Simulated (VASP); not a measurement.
A run of VASP 6.6.1 is set up as follows.

File POSCAR:

```
BaTiO3
1.0
    2.8273670000      1.6323810000      2.3183930000
   -2.8273670000      1.6323810000      2.3183930000
    0.0000000000     -3.2647620000      2.3183930000
Ba Ti O
1 1 3
Direct
    0.0000000000      0.0000000000      0.0000000000
    0.4845000000      0.4845000000      0.4845000000
    0.5086000000      0.5086000000      0.0175000000
    0.0175000000      0.5086000000      0.5086000000
    0.5086000000      0.0175000000      0.5086000000
```

The input INCAR.step1:

```
PREC = Accurate
ENCUT = 660
ISMEAR = 0
SIGMA = 0.01
LREAL = False
LASPH = True
NELM = 120
NBANDS = 28
GGA = PE
ALGO = Normal
EDIFF = 1E-5
LWAVE = True
LCHARG = False
GGA_COMPAT = False
```

The input INCAR.step2:

```
PREC = Accurate
ENCUT = 660
EDIFF = 1E-6
ISMEAR = 0
SIGMA = 0.01
LREAL = False
LASPH = True
NELM = 120
ALGO = Normal
ISIF = 2
LWAVE = False
LCHARG = False
METAGGA = R2SCAN
LMIXTAU = True
NBANDS = 28
ISTART = 1
GGA_COMPAT = False
```

Contents of KPOINTS:

```
Automatic mesh
0
Gamma
  4 4 4
```

Potentials or basis: VASP PAW PBE potentials, release 64 (Ba_sv, Ti_sv, O).

Command:

```console
$ cat potpaw_PBE.64/Ba_sv/POTCAR potpaw_PBE.64/Ti_sv/POTCAR potpaw_PBE.64/O/POTCAR > POTCAR
$ cp INCAR.step1 INCAR
$ mpirun -np 1 vasp_std > vasp.out
$ cp INCAR.step2 INCAR
$ mpirun -np 1 vasp_std > vasp.out
```

**Question.** Estimate the pressure.

**Answer.** 3.7 GPa.

**Question.** Predict the band gap on the k mesh.

**Answer.** 2.77 eV (least direct gap 3.18 eV).

Stress tensor (GPa, compression positive):
```
3.77 0.00 0.00
0.00 3.77 0.00
0.00 0.00 3.56
```

Caveat: the cell stands under pressure; the PAW data sets were made with another functional, which shifts forces and pressure a little; spin-orbit coupling is left out, which moves the levels of the heavy elements. A k mesh can miss the band edges.

The r2SCAN single point behind this (5 atoms in its input) took 97 s (wall time) on one MPI rank of Intel Xeon (Emerald Rapids). The host was shared, so the time is rough.
